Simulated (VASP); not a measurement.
# Ni2F3 (P-3m1) in VASP: single point with PBE

Aim: the single point of Ni2F3 with PBE.

All numbers are computed with VASP 6.6.1; they aren't measurements. Logs are shortened: lines on timing, memory, paths and dates and some standing lists are left out, and cuts for length are marked.

### Step 1. The cell of the first run

Symmetry: P-3m1, No. 164, trigonal system. Conventional cell: a = 3.231 Å, b = 3.231 Å, c = 7.132 Å, α = 90.00°, β = 90.00°, γ = 120.00°. Within 2.7 Å of Ni (site symmetry 3m) lie 6 F at 2.02 to 2.31 Å. F (site symmetry -3m) has 6 Ni at 2.31 Å and 6 F at 2.85 Å within 3.1 Å. F (site symmetry 3m) has 3 Ni at 2.02 Å within 2.7 Å.

### Step 2. Single point, PBE, collinear spin, ferromagnetic start

INCAR reads:

```
PREC = Accurate ; ENCUT = 520
EDIFF = 1E-6 ; ISMEAR = 0
SIGMA = 0.1 ; LREAL = F
LASPH = T ; NELM = 150
ALGO = Normal ; ISIF = 2
LWAVE = F ; LCHARG = F
ISPIN = 2 ; MAGMOM = 1.45 1.45 0 0 0
LORBIT = 11 ; LMAXMIX = 4
GGA = PE ; NBANDS = 32
```

KPOINTS reads:

```
regular mesh
0
Gamma
  12 12 6
```

POSCAR reads:

```
Ni2F3
1.0
    3.2308302105      0.0000000000      0.0000000000
   -1.6154151052      2.7979810376      0.0000000000
    0.0000000000      0.0000000000      7.1321361914
Ni F
2 3
Direct
    0.3333333333      0.6666666667      0.1919947826
    0.6666666667      0.3333333333      0.8080052174
    0.0000000000      0.0000000000      0.0000000000
    0.3333333333      0.6666666667      0.6980493770
    0.6666666667      0.3333333333      0.3019506230
```

Potentials or basis: VASP PAW PBE potentials, release 64 (Ni, F).

Launch:

```console
> cat potpaw_PBE.64/Ni/POTCAR potpaw_PBE.64/F/POTCAR > POTCAR
> mpirun -np 1 vasp_std > vasp.out
```

OUTCAR:

```text
PREC = Accurate
   ENCUT = 520
   EDIFF = 1E-6
   ISMEAR = 0
   LREAL = F
   LASPH = T
   NELM = 150
   ISIF = 2
   ISPIN = 2
   LORBIT = 11
   GGA = PE

 ion  position               nearest neighbor table
   1  0.333  0.667  0.192-   5 2.02   5 2.02   5 2.02   3 2.31   3 2.31   3 2.31
   2  0.667  0.333  0.808-   4 2.02   4 2.02   4 2.02   3 2.31   3 2.31   3 2.31
   3  0.000  0.000  0.000-   1 2.31   2 2.31   1 2.31   2 2.31   2 2.31   1 2.31
   4  0.333  0.667  0.698-   2 2.02   2 2.02   2 2.02
   5  0.667  0.333  0.302-   1 2.02   1 2.02   1 2.02

  LATTYP: Found a hexagonal cell.
 ALAT       =     3.2308302105
 C/A-ratio  =     2.2075242977

  Lattice vectors:

 A1 = (   3.2308302105,   0.0000000000,   0.0000000000)
 A2 = (  -1.6154151052,   2.7979810376,   0.0000000000)
 A3 = (   0.0000000000,   0.0000000000,   7.1321361914)

Analysis of symmetry for initial positions (statically):
=====================================================================
 Subroutine PRICEL returns:
 Original cell was already a primitive cell.

 Routine SETGRP: Setting up the symmetry group for a
 hexagonal supercell.

 Subroutine GETGRP returns: Found 12 space group operations
 (whereof 12 operations were pure point group operations)
 out of a pool of 24 trial point group operations.

The static configuration has the point symmetry D_3d.

Analysis of symmetry for dynamics (positions and initial velocities):
=====================================================================
 Subroutine PRICEL returns:
 Original cell was already a primitive cell.

 Routine SETGRP: Setting up the symmetry group for a
 hexagonal supercell.

 Subroutine GETGRP returns: Found 12 space group operations
 (whereof 12 operations were pure point group operations)
 out of a pool of 24 trial point group operations.

The dynamic configuration has the point symmetry D_3d.

Analysis of structural, dynamic, and magnetic symmetry:
=====================================================================
 Subroutine PRICEL returns:
 Original cell was already a primitive cell.

 Routine SETGRP: Setting up the symmetry group for a
 hexagonal supercell.

 Subroutine GETGRP returns: Found 12 space group operations
 (whereof 12 operations were pure point group operations)
 out of a pool of 24 trial point group operations.

The overall configuration has the point symmetry D_3d.

 Subroutine INISYM returns: Found 12 space group operations
 (whereof 12 operations are pure point group operations),
 and found     1 'primitive' translations

[... 124 lines left out ...]
   LORBIT       =     11    0 simple, 1 ext, 2 COOP (PROOUT), +10 PAW based schemes
   GGA     = PE    functional components
   LHFCALC =     F    Hartree Fock is set to
   AEXX    =    0.0000 exact exchange contribution
   IVDW    =     0    specifies the selected vdW correction
   LEPSILON=     F    determine dielectric tensor
   LRPA    =     F    only Hartree local field effects (RPA)
 spin polarized calculation
 Gauss-broadening in eV      SIGMA  =   0.10
  energy-cutoff  :      520.00
  volume of cell :       64.47
 maximum number of plane-waves:      1764
   NGX = 13   NGY = 13   NGZ = 27

 number of electron      41.0000012 magnetization       3.0084552

 Free energy of the ion-electron system (eV)
  ---------------------------------------------------
  ext. energy  EPLUGINS =         0.00000000
  ---------------------------------------------------
  free energy    TOTEN  =       -22.42828268 eV

  energy without entropy =      -22.40578159  energy(sigma->0) =      -22.41703214

 E-fermi :   3.7308     XC(G=0):  -9.8540

 val. band max:        3.7275878036   @ k =   0.0000   0.2500   0.3333
 cond. band min:       3.7364767370   @ k =   0.2500   0.0000   0.1667
 fundamental gap:      0.0088889334
 Fermi energy:         3.7307815939

 spin component 1

 k-point     1 :       0.0000    0.0000    0.0000
  band No.  band energies     occupation
      1     -21.5444      1.00000
      2     -21.0598      1.00000
      3     -20.9193      1.00000
      4      -4.0703      1.00000
      5      -3.3896      1.00000
      6      -3.3896      1.00000
[... 829 lines left out ...]
     31      17.9605      0.00000
     32      18.0777      0.00000

 [... further k-points ...]

 spin component 2

 k-point     1 :       0.0000    0.0000    0.0000
  band No.  band energies     occupation
      1     -21.3931      1.00000
      2     -20.8802      1.00000
      3     -20.7484      1.00000
      4      -3.9017      1.00000
      5      -2.9444      1.00000
      6      -2.9444      1.00000
[... 829 lines left out ...]
     31      18.1411      0.00000
     32      18.2679      0.00000

 [... further k-points ...]
[... 5 lines left out ...]
  --------------------------------------------------------------------------------------
  -------------------------------------------------------------------------------------
  Total       -0.0148918     -0.0148918     -0.1018307     -0.0000000      0.0000000     -0.0000000
  in kB       -0.3700663     -0.3700663     -2.5305263     -0.0000000      0.0000000     -0.0000000
  external PRESSURE =      -1.0902196 kB  Pullay stress =       0.0000000 kB

 VOLUME and BASIS-vectors are now :
 -----------------------------------------------------------------------------
  energy-cutoff  :      520.00
  volume of cell :       64.47
      direct lattice vectors                 reciprocal lattice vectors
     3.230830211  0.000000000  0.000000000     0.309517967  0.178700282  0.000000000
    -1.615415105  2.797981038  0.000000000     0.000000000  0.357400564  0.000000000
     0.000000000  0.000000000  7.132136191     0.000000000  0.000000000  0.140210447

 POSITION                                       TOTAL-FORCE (eV/Angst)
 -----------------------------------------------------------------------------------
     -0.00000      1.86532      1.36933         0.000000     -0.000000     -0.008319
      1.61542      0.93266      5.76280        -0.000000      0.000000      0.008319
      0.00000      0.00000      0.00000         0.000000      0.000000      0.000000
     -0.00000      1.86532      4.97858        -0.000000      0.000000     -0.010027
      1.61542      0.93266      2.15355         0.000000     -0.000000      0.010027
 -----------------------------------------------------------------------------------
    total drift:                                0.000000      0.000000      0.000000

  FREE ENERGIE OF THE ION-ELECTRON SYSTEM (eV)
  ---------------------------------------------------
  free  energy   TOTEN  =       -22.4282826825 eV

  energy  without entropy=      -22.4057815883  energy(sigma->0) =      -22.41703214

 total charge

# of ion       s       p       d       tot
------------------------------------------
    1        0.236   0.254   8.322   8.812
    2        0.236   0.254   8.322   8.812
    3        1.749   4.295   0.000   6.044
    4        1.736   4.329   0.000   6.065
    5        1.736   4.329   0.000   6.065
--------------------------------------------------
tot          5.692  13.460  16.644  35.796

 magnetization (x)

# of ion       s       p       d       tot
------------------------------------------
    1        0.002   0.005   1.355   1.362
    2        0.002   0.005   1.355   1.362
    3       -0.001   0.079   0.000   0.078
    4        0.004   0.088   0.000   0.093
    5        0.004   0.088   0.000   0.093
--------------------------------------------------
tot          0.011   0.266   2.710   2.987
```

OSZICAR:

```text
N       E                     dE             d eps       ncg     rms          rms(c)
DAV:   1     0.384887810081E+03    0.38489E+03   -0.19132E+04 12816   0.149E+03
DAV:   2     0.157892970037E+02   -0.36910E+03   -0.33988E+03 13776   0.371E+02
DAV:   3    -0.240316665561E+02   -0.39821E+02   -0.38675E+02 15144   0.133E+02
DAV:   4    -0.247241810901E+02   -0.69251E+00   -0.69152E+00 13712   0.193E+01
DAV:   5    -0.247372918551E+02   -0.13111E-01   -0.13110E-01 17544   0.247E+00    0.151E+01
DAV:   6    -0.228964148363E+02    0.18409E+01   -0.17248E+01 18032   0.512E+01    0.158E+01
DAV:   7    -0.224848031357E+02    0.41161E+00   -0.25136E+00 16072   0.275E+01    0.754E+00
DAV:   8    -0.224365390072E+02    0.48264E-01   -0.47354E-01 17896   0.739E+00    0.415E+00
DAV:   9    -0.224267468988E+02    0.97921E-02   -0.33887E-02 16440   0.193E+00    0.727E-01
DAV:  10    -0.224278109970E+02   -0.10641E-02   -0.14216E-02 18328   0.135E+00    0.214E-01
DAV:  11    -0.224282170087E+02   -0.40601E-03   -0.17434E-03 15880   0.460E-01    0.128E-01
DAV:  12    -0.224281985801E+02    0.18429E-04   -0.28882E-04 16200   0.185E-01    0.623E-02
DAV:  13    -0.224282670703E+02   -0.68490E-04   -0.11311E-04 16056   0.984E-02    0.333E-02
DAV:  14    -0.224282756556E+02   -0.85853E-05   -0.13878E-05 15448   0.459E-02    0.155E-02
DAV:  15    -0.224282821017E+02   -0.64461E-05   -0.72978E-06 13568   0.258E-02    0.375E-03
DAV:  16    -0.224282826825E+02   -0.58085E-06   -0.78668E-07 10104   0.948E-03
   1 F= -.22428283E+02 E0= -.22417032E+02  d E =-.225011E-01  mag=     3.0084
```

stdout:

```text
POSCAR found type information on POSCAR NiF
 POSCAR found :  2 types and       5 ions
 scaLAPACK will be used
 LDA part: xc-table for (Slater+PW92), standard interpolation
 POSCAR, INCAR and KPOINTS ok, starting setup
 FFT: planning ... GRIDC
 FFT: planning ... GRID_SOFT
 FFT: planning ... GRID
 WAVECAR not read
 entering main loop
```

Wall time 4.5 min (1 thread of Intel Xeon 8481C, shared host); peak memory 0.4 GiB.

Results:

```
Free energy                                           : -22.4283 eV
Pressure                                              : -0.1 GPa
Largest force                                         : 0.010 eV/Å
Band gap on the k mesh                                : zero (filled and empty bands overlap)
Net moment                                            : 3.01 μB per cell
Site moments                                          : Ni +1.36; F +0.08, +0.09 (each value once) μB
Valence electrons inside the program's atomic spheres : Ni 8.81; F 6.04, 6.07 (each value once)
```

Forces on the atoms (eV/Å):
```
Ni   0.000  0.000 -0.008
Ni   0.000  0.000  0.008
F    0.000  0.000  0.000
F    0.000  0.000 -0.010
F    0.000  0.000  0.010
```

Caveat: semilocal functionals often make such compounds metallic where correlation or magnetic order opens a gap, which also shifts bond lengths. With open d or f shells a metallic result of PBE can be an artefact of self-interaction; +U or a hybrid may open a gap.
